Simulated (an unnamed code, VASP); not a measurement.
## Two plane-wave programs on Ga2O3

The input INCAR:

```
SYSTEM = Ga2O3
PREC = Accurate
ENCUT = 520
EDIFF = 1E-7
ISMEAR = -1
SIGMA = 0.05
LREAL = .False.
LASPH = .True.
NELM = 60
ALGO = Normal
ISIF = 2
LWAVE = .False.
LCHARG = .False.
GGA = CA
NBANDS = 55
```

File KPOINTS:

```
regular mesh
0
Gamma
  7 7 6
  0 0 0
```

The input POSCAR:

```
Ga2O3
1.0
    2.3179212500      1.2581264500      4.4742662200
   -2.5509934300      1.4286969400      4.5491501200
    0.0311823000     -3.0043605900      4.6137079300
Ga O
4 6
Direct
    0.3553244100      0.3576517600      0.3548632800
    0.1425823200      0.1442742200      0.1480931700
    0.6468463500      0.6419328800      0.6452237600
    0.8592894300      0.8523076500      0.8544967900
    0.5515900100      0.9481765900      0.2505836600
    0.2498911000      0.5524962900      0.9485709500
    0.9446932100      0.2544862100      0.5497006100
    0.4476117200      0.0548504200      0.7469451800
    0.7492186700      0.4434973300      0.0559413900
    0.0529527900      0.7503266700      0.4455812100
```

Contents of input.yaml:

```yaml
crystal:
  lattice:
    - [2.31792125, 1.25812645, 4.47426622]
    - [-2.55099343, 1.42869694, 4.54915012]
    - [0.0311823, -3.00436059, 4.61370793]
  atoms:
    - { symbol: Ga, position: [0.35532441, 0.35765176, 0.35486328] }
    - { symbol: Ga, position: [0.14258232, 0.14427422, 0.14809317] }
    - { symbol: Ga, position: [0.64684635, 0.64193288, 0.64522376] }
    - { symbol: Ga, position: [0.85928943, 0.85230765, 0.85449679] }
    - { symbol: O, position: [0.55159001, 0.94817659, 0.25058366] }
    - { symbol: O, position: [0.2498911, 0.55249629, 0.94857095] }
    - { symbol: O, position: [0.94469321, 0.25448621, 0.54970061] }
    - { symbol: O, position: [0.44761172, 0.05485042, 0.74694518] }
    - { symbol: O, position: [0.74921867, 0.44349733, 0.05594139] }
    - { symbol: O, position: [0.05295279, 0.75032667, 0.44558121] }
hamiltonian:
  xc: lda
  pseudopotentials: { kind: paw }
kpoints:
  mp_grid: { grid: [7, 7, 6] }
  band_path:
    path:
      - [[-0.5, -0.5, -0.5], [0.0, 0.0, 0.0], [0.0, 0.0, 0.5]]
      - [[-0.5, -0.5, 0.0], [0.0, 0.0, 0.0], [0.0, 0.5, 0.0]]
      - [[-0.5, 0.0, -0.5], [0.0, 0.0, 0.0], [0.0, 0.5, 0.5]]
      - [[-0.5, 0.0, 0.0], [0.0, 0.0, 0.0]]
    npoints: 10
scf:
  occupations: { method: fermi_dirac, width: 0.05 }
  n_extra_bands: 25
output:
  forces: true
  stress: true
  eigenvalues: true
  fatbands: true
  write_density: true
  write_potential: true
  elf: true
  volumetric_format: npy
```

Alike in both runs: functional LDA; k mesh 7 × 7 × 6; occupations fermi-dirac, width 0.05 eV; no spin polarisation.

|  | VASP | unnamed code |
| --- | --- | --- |
| version | VASP 6.6.1 | unnamed code |
| potentials or method | VASP PAW LDA potentials, release 64 (Ga_d, O) | unnamed-code PAW |
| plane-wave cutoff (eV) | 520 | 420 |
| valence electrons in the cell | 88 | 88 |
| task | single point | band structure |

```csv
,VASP,unnamed code,unnamed code less VASP
gap on the k mesh at the Fermi level (eV),2.62,2.60,-0.019
least direct gap on the mesh (eV),2.80,2.79,-0.019
pressure (GPa),-1.0,-2.8,-1.85
"traceless stress, the component that is largest in VASP (GPa)",9.85,9.66,-0.188
rms of the force components (eV/Å),0.313,0.296,-0.0165
```

LDA's correlation is that of Perdew and Zunger in VASP and of Perdew and Wang (1992) in the unnamed code. Atom by atom the forces differ by 0.029 eV/Å (rms over components).

Noted on the unnamed code's run: Pulay correction over one GPa.

How long it took:

|  | VASP | unnamed code |
| --- | --- | --- |
| wall time | not given | 27 s |
| run on | 1 core | 4 threads |
| processor | AMD EPYC 9755 | Intel Xeon Platinum 8488C (Sapphire Rapids) |
| launch command | `mpirun -np 1 vasp_std > vasp.out` | `dft run input.yaml --threads 4 --pin off --max-ram 11264MiB --backend cpu --events-out ev --progress --plain --runs-dir out` |

Each run was timed once on a host shared with other jobs, which can slow it. A run may also have computed things that aren't shown. The unnamed code was a development build. These times show the scale of the cost.
